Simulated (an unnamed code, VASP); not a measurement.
One calculation of LiSi2Ni6, two programs

File INCAR:

```
SYSTEM = LiSi2Ni6
ALGO = Normal
EDIFF = 1E-6
ENCUT = 520
GGA = PE
ISIF = 2
ISMEAR = 0
LASPH = .True.
LCHARG = .False.
LREAL = .False.
LWAVE = .False.
NBANDS = 46
NELM = 60
PREC = Accurate
SIGMA = 0.2
```

Contents of KPOINTS:

```
k-points
0
Gamma
  6 6 4
  0 0 0
```

File POSCAR:

```
LiSi2Ni6
1.0
    3.9754344747      0.0000000000      0.0000000000
   -1.9877172373      3.4428272461      0.0000000000
    0.0000000000      0.0000000000      7.4135131465
Li Si Ni
1 2 6
Direct
    0.0000000000      0.0000000000      0.0000000000
    0.0000000000      0.0000000000      0.3271330629
    0.0000000000      0.0000000000      0.6728669371
    0.3333333333      0.6666666667      0.1722445632
    0.3333333333      0.6666666667      0.5000000000
    0.3333333333      0.6666666667      0.8277554368
    0.6666666667      0.3333333333      0.1722445632
    0.6666666667      0.3333333333      0.5000000000
    0.6666666667      0.3333333333      0.8277554368
```

Input for the unnamed code:

```yaml
crystal:
  lattice:
    - [3.9754344747, 0.0, 0.0]
    - [-1.9877172373, 3.4428272461, 0.0]
    - [0.0, 0.0, 7.4135131465]
  atoms:
    - { symbol: Li, position: [0.0, 0.0, 0.0] }
    - { symbol: Si, position: [0.0, 0.0, 0.3271330629] }
    - { symbol: Si, position: [0.0, 0.0, 0.6728669371] }
    - { symbol: Ni, position: [0.3333333333, 0.6666666667, 0.1722445632] }
    - { symbol: Ni, position: [0.3333333333, 0.6666666667, 0.5] }
    - { symbol: Ni, position: [0.3333333333, 0.6666666667, 0.8277554368] }
    - { symbol: Ni, position: [0.6666666667, 0.3333333333, 0.1722445632] }
    - { symbol: Ni, position: [0.6666666667, 0.3333333333, 0.5] }
    - { symbol: Ni, position: [0.6666666667, 0.3333333333, 0.8277554368] }
basis:
  ecutwfc: 420
kpoints:
  mp_grid: { grid: [6, 6, 4] }
hamiltonian:
  xc: pbe
scf:
  occupations: { method: gaussian, width: 0.2 }
  lower_state_search: "off"
output:
  forces: true
  stress: true
  eigenvalues: true
```

Alike in both runs: task single point; functional PBE; k mesh 6 × 6 × 4; occupations gaussian, width 0.2 eV; no spin polarisation.

|  | VASP | unnamed code |
| --- | --- | --- |
| version | VASP 6.6.1 | unnamed code |
| potentials or method | VASP PAW PBE potentials, release 64 (Li_sv, Si, Ni) | scalar-relativistic, plane waves, PAW |
| plane-wave cutoff (eV) | 520 | 420 |
| valence electrons in the cell | 71 | 119 |

The unnamed code gave:

| Item | Value |
| --- | --- |
| gap on the k mesh at the Fermi level (eV) | none |
| rms of the force components (eV/Å) | 0.011 |

Question: Estimate VASP's values.

Answer: gap on the k mesh at the Fermi level (eV): none; rms of the force components (eV/Å): 0.008.

Atom by atom the forces differ by 0.006 eV/Å (rms over components). A gap of «none» marks a metal or a gap that the smearing closes. VASP's potentials hold 71 valence electrons a cell and the unnamed code's 119, so a difference there can come from the potentials and not from the codes.

Noted on VASP's run: the cutoff is under 1.25 times that of the potentials, so the pressure is a little rough.

Cost of the runs:

|  | unnamed code | VASP |
| --- | --- | --- |
| wall time | 2.6 s | not given |
| run on | 4 threads | 1 core |
| processor | Intel Xeon at 2.7 GHz | virtual AMD Turin |
| launch command | `dft run input.yaml --threads 4 --pin off --max-ram 8192MiB --backend cpu --events-out ev --progress --plain --runs-dir out` | `mpirun -np 1 vasp_std > vasp.out` |

Each run was timed once on a shared host, so it is rough. A time includes anything else that the run computed. The unnamed code was a development build. These times show the scale of the cost.
